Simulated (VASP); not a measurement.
# Mn (Im-3m) in VASP: further runs

Mn is run at these levels: BLYP; tasks: single point.

Everything below comes from runs of VASP 6.6.1. Logs are shortened: lines on timing, memory, paths and dates and some standing lists are left out, and cuts for length are marked.

## (1) The cell of the first run

It takes space group Im-3m (No. 229, cubic). Conventional cell: a = 2.820 Å, b = 2.820 Å, c = 2.820 Å, α = 90.00°, β = 90.00°, γ = 90.00°. Within 3.2 Å of Mn (site symmetry m-3m) lie 14 Mn at 2.44 to 2.82 Å.

## (2) Single point, BLYP

Input file INCAR:

```
SYSTEM = Mn
PREC = Accurate
ENCUT = 520
EDIFF = 1E-6
ISMEAR = -1
SIGMA = 0.1
LREAL = .FALSE.
LASPH = .TRUE.
NELM = 80
ALGO = Normal
ISIF = 2
LWAVE = .FALSE.
LCHARG = .TRUE.
GGA = B5
ALDAX = 1.0
AGGAX = 1.0
AGGAC = 1.0
ALDAC = 0.0
LELF = .TRUE.
LVHAR = .TRUE.
NBANDS = 12
```

Input file KPOINTS:

```
regular mesh
0
G
  15 15 15
  0 0 0
```

Input file POSCAR:

```
Mn
1.0
   -1.4099365103      1.4099365103      1.4099365103
    1.4099365103     -1.4099365103      1.4099365103
    1.4099365103      1.4099365103     -1.4099365103
Mn
1
Direct
    0.0000000000      0.0000000000      0.0000000000
```

Potentials or basis: VASP PAW PBE potentials, release 64 (Mn_pv).

The run is started by

```console
> cat potpaw_PBE.64/Mn_pv/POTCAR > POTCAR
> mpirun -np 1 vasp_std > vasp.out
```

OUTCAR:

```text
SYSTEM = Mn
   PREC = Accurate
   ENCUT = 520
   EDIFF = 1E-6
   ISMEAR = -1
   LREAL = .FALSE.
   LASPH = .TRUE.
   NELM = 80
   ISIF = 2
   GGA = B5

 ion  position               nearest neighbor table
   1  0.000  0.000  0.000-

  LATTYP: Found a body centered cubic cell.
 ALAT       =     2.8198730206

  Lattice vectors:

 A1 = (  -1.4099365103,   1.4099365103,   1.4099365103)
 A2 = (   1.4099365103,  -1.4099365103,   1.4099365103)
 A3 = (   1.4099365103,   1.4099365103,  -1.4099365103)

Analysis of symmetry for initial positions (statically):
=====================================================================
 Subroutine PRICEL returns:
 Original cell was already a primitive cell.

 Routine SETGRP: Setting up the symmetry group for a
 body centered cubic supercell.

 Subroutine GETGRP returns: Found 48 space group operations
 (whereof 48 operations were pure point group operations)
 out of a pool of 48 trial point group operations.

The static configuration has the point symmetry O_h .

Analysis of symmetry for dynamics (positions and initial velocities):
=====================================================================
 Subroutine PRICEL returns:
 Original cell was already a primitive cell.

 Routine SETGRP: Setting up the symmetry group for a
 body centered cubic supercell.

 Subroutine GETGRP returns: Found 48 space group operations
 (whereof 48 operations were pure point group operations)
 out of a pool of 48 trial point group operations.

The dynamic configuration has the point symmetry O_h .

 Subroutine INISYM returns: Found 48 space group operations
 (whereof 48 operations are pure point group operations),
 and found     1 'primitive' translations

----------------------------------------------------------------------------------------

                                     Primitive cell

  volume of cell :      11.2114

  direct lattice vectors                    reciprocal lattice vectors
    -1.409936510  1.409936510  1.409936510     0.000000000  0.354625897  0.354625897
     1.409936510 -1.409936510  1.409936510     0.354625897  0.000000000  0.354625897
     1.409936510  1.409936510 -1.409936510     0.354625897  0.354625897  0.000000000

  length of vectors
     2.442081671  2.442081671  2.442081671     0.501516753  0.501516753  0.501516753

  position of ions in fractional coordinates (direct lattice)
     0.000000000  0.000000000  0.000000000

  ion indices of the primitive-cell ions
   primitive index   ion index
                 1           1

----------------------------------------------------------------------------------------

 KPOINTS: regular mesh

Automatic generation of k-mesh.
 Grid dimensions read from file:
 generate k-points for:   15   15   15

 Generating k-lattice:

  Cartesian coordinates                     Fractional coordinates (reciprocal lattice)
     0.000000000  0.023641726  0.023641726     0.066666667  0.000000000  0.000000000
     0.023641726  0.000000000  0.023641726     0.000000000  0.066666667  0.000000000
     0.023641726  0.023641726  0.000000000     0.000000000  0.000000000  0.066666667

  Length of vectors
     0.033434450  0.033434450  0.033434450

  Shift w.r.t. Gamma in fractional coordinates (k-lattice)
     0.000000000  0.000000000  0.000000000

 Subroutine IBZKPT returns following result:
 ===========================================

 Found    120 irreducible k-points:

 Following reciprocal coordinates:
            Coordinates               Weight
  0.000000  0.000000  0.000000      1.000000
  0.066667  0.000000  0.000000     12.000000
  0.133333  0.000000  0.000000     12.000000
  0.200000  0.000000  0.000000     12.000000
  0.266667  0.000000  0.000000     12.000000
  0.333333  0.000000  0.000000     12.000000
[... 16 lines left out ...]
  0.333333  0.200000  0.000000     48.000000
  0.400000  0.200000  0.000000     24.000000
 [... further k-points ...]
   k-points           NKPTS =    120   k-points in BZ     NKDIM =    120   number of bands    NBANDS=     12
   number of dos      NEDOS =    301   number of ions     NIONS =      1
   total plane-waves  NPLWV =   5832
   dimension x,y,z NGX =    18 NGY =   18 NGZ =   18
   dimension x,y,z NGXF=    36 NGYF=   36 NGZF=   36
   ions per type =               1
   NGX,Y,Z   is equivalent  to a cutoff of  12.25, 12.25, 12.25 a.u.
   NGXF,Y,Z  is equivalent  to a cutoff of  24.51, 24.51, 24.51 a.u.
 SYSTEM =  Mn
   PREC   = accura    normal or accurate (medium, high low for compatibility)
   ISTART =      0    job   : 0-new  1-cont  2-samecut
   ICHARG =      2    charge: 1-file 2-atom 10-const
   ISPIN  =      1    spin polarized calculation?
   LNONCOLLINEAR =      F non collinear calculations
   LSORBIT =      F    spin-orbit coupling
   LASPH  =      T    aspherical Exc in radial PAW
   ENCUT  =  520.0 eV  38.22 Ry    6.18 a.u.   4.54  4.54  4.54*2*pi/ulx,y,z
   NELM   =     80;   NELMIN=  2; NELMDL= -5     # of ELM steps
   EDIFF  = 0.1E-05   stopping-criterion for ELM
   LREAL  =      F    real-space projection
   EDIFFG = 0.1E-04   stopping-criterion for IOM
   NSW    =      0    number of steps for IOM
   IBRION =     -1    ionic relax: 0-MD 1-quasi-New 2-CG
   NFREE  =      0    steps in history (QN), initial steepest desc. (CG)
   ISIF   =      2    stress and relaxation
   ISYM   =      2    0-nonsym 1-usesym 2-fastsym
   POTIM  = 0.5000    time-step for ionic-motion
   TEBEG  =    0.0;   TEEND  =   0.0 temperature during run
   PSTRESS=    0.0 pullay stress
   NELECT =      13.0000    total number of electrons
   NUPDOWN=      -1.0000    fix difference up-down
   EMIN   =  10.00;   EMAX   =-10.00  energy-range for DOS
   EFERMI =   0.00;   METHOD = LEGACY
   ISMEAR =    -1;   SIGMA  =   0.10  broadening in eV -4-tet -1-fermi 0-gaus
   EFERMI_NEDOS =   21; number of points for ismear=-14 and -15
   IALGO  =     38    algorithm
   IMIX   =      4    mixing-type and parameters
     AMIX     =   0.40;   BMIX     =  1.00
     AMIX_MAG =   1.60;   BMIX_MAG =  1.00
  volume/ion in A,a.u.               =      11.21        75.66
  Fermi-wavevector in a.u.,A,eV,Ry     =   1.719899  3.250139 40.246770  2.958054
  Thomas-Fermi vector in A             =   2.796439
   LORBIT       =      0    0 simple, 1 ext, 2 COOP (PROOUT), +10 PAW based schemes
   GGA     = B5    functional components
   LHFCALC =     F    Hartree Fock is set to
   AEXX    =    0.0000 exact exchange contribution
   IVDW    =     0    specifies the selected vdW correction
   LEPSILON=     F    determine dielectric tensor
   LRPA    =     F    only Hartree local field effects (RPA)
 non-spin polarized calculation
  energy-cutoff  :      520.00
  volume of cell :       11.21
 maximum number of plane-waves:       321
   NGX =  9   NGY =  9   NGZ =  9

 number of electron      13.0000021 magnetization

 Free energy of the ion-electron system (eV)
  ---------------------------------------------------
  ext. energy  EPLUGINS =         0.00000000
  ---------------------------------------------------
  free energy    TOTEN  =        -7.70717239 eV

  energy without entropy =       -7.62969912  energy(sigma->0) =       -7.66843576

 E-fermi :  10.6901     XC(G=0): -13.1932

 val. band max:       10.6868481481   @ k =  -0.4667   0.4667   0.3333
 cond. band min:      10.6967206864   @ k =  -0.3333   0.3333   0.0667
 fundamental gap:      0.0098725383
 Fermi energy:        10.6901449215

 k-point     1 :       0.0000    0.0000    0.0000
  band No.  band energies     occupation
      1     -37.1311      2.00000
      2     -37.1311      2.00000
      3     -37.1310      2.00000
      4       2.4750      2.00000
      5       9.1514      2.00000
      6       9.1514      2.00000
      7       9.1514      2.00000
      8      11.0407      0.05832
      9      11.0407      0.05831
     10      34.3584      0.00000
     11      34.3584      0.00000
     12      34.3584      0.00000

 k-point     2 :       0.0667    0.0000    0.0000
  band No.  band energies     occupation
      1     -37.1611      2.00000
      2     -37.1406      2.00000
      3     -37.1311      2.00000
      4       2.6674      2.00000
      5       9.0871      2.00000
      6       9.1434      2.00000
      7       9.2704      2.00000
      8      10.9714      0.11329
      9      11.0454      0.05568
     10      33.6941      0.00000
     11      34.2468      0.00000
     12      34.4260      0.00000

 k-point     3 :       0.1333    0.0000    0.0000
  band No.  band energies     occupation
      1     -37.2457      2.00000
      2     -37.1676      2.00000
      3     -37.1314      2.00000
      4       3.2238      2.00000
      5       8.9087      2.00000
      6       9.0986      2.00000
      7       9.6156      1.99996
      8      10.8235      0.41705
      9      11.0620      0.04739
     10      31.9338      0.00000
     11      33.7004      0.00000
     12      34.6033      0.00000

 k-point     4 :       0.2000    0.0000    0.0000
  band No.  band energies     occupation
      1     -37.3689      2.00000
      2     -37.2071      2.00000
      3     -37.1318      2.00000
      4       4.0695      2.00000
      5       8.6543      2.00000
      6       8.9994      2.00000
      7      10.1505      1.99097
      8      10.7284      0.81113
      9      11.0949      0.03432
     10      29.4669      0.00000
     11      32.5766      0.00000
     12      34.8310      0.00000

 k-point     5 :       0.2667    0.0000    0.0000
  band No.  band energies     occupation
      1     -37.5086      2.00000
      2     -37.2523      2.00000
      3     -37.1322      2.00000
      4       5.0258      2.00000
      5       8.3737      2.00000
      6       8.9794      2.00000
      7      10.7559      0.68265
      8      10.8106      0.46127
      9      11.1458      0.02077
     10      26.6836      0.00000
     11      31.2334      0.00000
     12      35.0506      0.00000
[... 228 lines left out ...]
      1     -37.6171      2.00000
      2     -37.3122      2.00000
      3     -37.1832      2.00000
      4       6.2920      2.00000
      5       8.1727      2.00000
      6       8.4790      2.00000
      7      10.6461      1.21693
      8      11.3463      0.00282
      9      12.3708      0.00000
     10      25.5501      0.00000
     11      26.3386      0.00000
     12      32.3011      0.00000

 k-point    22 :       0.2667    0.2000   -0.0000
  band No.  band energies     occupation
      1     -37.6759      2.00000
      2     -37.3734      2.00000
      3     -37.1921      2.00000
      4       6.7839      2.00000
      5       7.9952      2.00000
      6       8.6564      2.00000
      7      10.7761      0.59491
      8      11.4177      0.00138
      9      13.5500      0.00000
     10      23.1454      0.00000
     11      25.1363      0.00000
     12      31.3304      0.00000

 k-point    23 :       0.3333    0.2000    0.0000
  band No.  band energies     occupation
      1     -37.7100      2.00000
      2     -37.4222      2.00000
      3     -37.1962      2.00000
      4       6.8720      2.00000
      5       7.9301      2.00000
      6       8.9831      2.00000
      7      10.9176      0.18648
      8      11.4899      0.00067
      9      14.8607      0.00000
     10      20.8179      0.00000
     11      24.5215      0.00000
     12      30.7185      0.00000

 k-point    24 :       0.4000    0.2000    0.0000
  band No.  band energies     occupation
      1     -37.7208      2.00000
      2     -37.4410      2.00000
      3     -37.1975      2.00000
      4       6.8588      2.00000
      5       7.9143      2.00000
      6       9.1318      2.00000
      7      10.9709      0.11378
      8      11.5360      0.00042
      9      15.6603      0.00000
     10      19.6539      0.00000
     11      24.3081      0.00000
     12      30.5084      0.00000

 [... further k-points ...]

------------------------ aborting loop because EDIFF is reached ----------------------------------------

  FORCE on cell =-STRESS in cart. coord.  units (eV):
  Direction    XX          YY          ZZ          XY          YZ          ZX
  --------------------------------------------------------------------------------------
  -------------------------------------------------------------------------------------
  Total        0.0064592      0.0064592      0.0064592      0.0000000      0.0000000     -0.0000000
  in kB        0.9230668      0.9230668      0.9230668      0.0000000      0.0000000     -0.0000000
  external PRESSURE =       0.9230668 kB  Pullay stress =       0.0000000 kB

 VOLUME and BASIS-vectors are now :
 -----------------------------------------------------------------------------
  energy-cutoff  :      520.00
  volume of cell :       11.21
      direct lattice vectors                 reciprocal lattice vectors
    -1.409936510  1.409936510  1.409936510     0.000000000  0.354625897  0.354625897
     1.409936510 -1.409936510  1.409936510     0.354625897  0.000000000  0.354625897
     1.409936510  1.409936510 -1.409936510     0.354625897  0.354625897  0.000000000

 POSITION                                       TOTAL-FORCE (eV/Angst)
 -----------------------------------------------------------------------------------
      0.00000      0.00000      0.00000        -0.000000      0.000000      0.000000
 -----------------------------------------------------------------------------------
    total drift:                                0.000000      0.000000      0.000000

  FREE ENERGIE OF THE ION-ELECTRON SYSTEM (eV)
  ---------------------------------------------------
  free  energy   TOTEN  =        -7.7071723892 eV

  energy  without entropy=       -7.6296991246  energy(sigma->0) =       -7.66843576
```

Wall time 13 s (1 thread of Intel Xeon Platinum 8375C at 2.90GHz (Ice Lake), shared host); peak memory 0.12 GiB.

What came out:

```
Free energy : -7.7072 eV
Pressure    : 0.1 GPa
```

Levels at points of the mesh, in eV from the Fermi level:
| k point | band 2 | band 3 | band 4 | band 5 | band 6 | band 7 | band 8 | band 9 | band 10 | band 11 |
| --- | --- | --- | --- | --- | --- | --- | --- | --- | --- | --- |
| (0.00, 0.00, 0.00) | -47.82 | -47.82 | -8.22 | -1.54 | -1.54 | -1.54 | 0.35 | 0.35 | 23.67 | 23.67 |

Caveat: the PAW data sets were made with another functional, which shifts forces and pressure a little; the run has no spin polarisation. Spin polarisation is off, so any magnetic state and its effect on volume and gap are missing.

(Continued in part 2 of 2.)
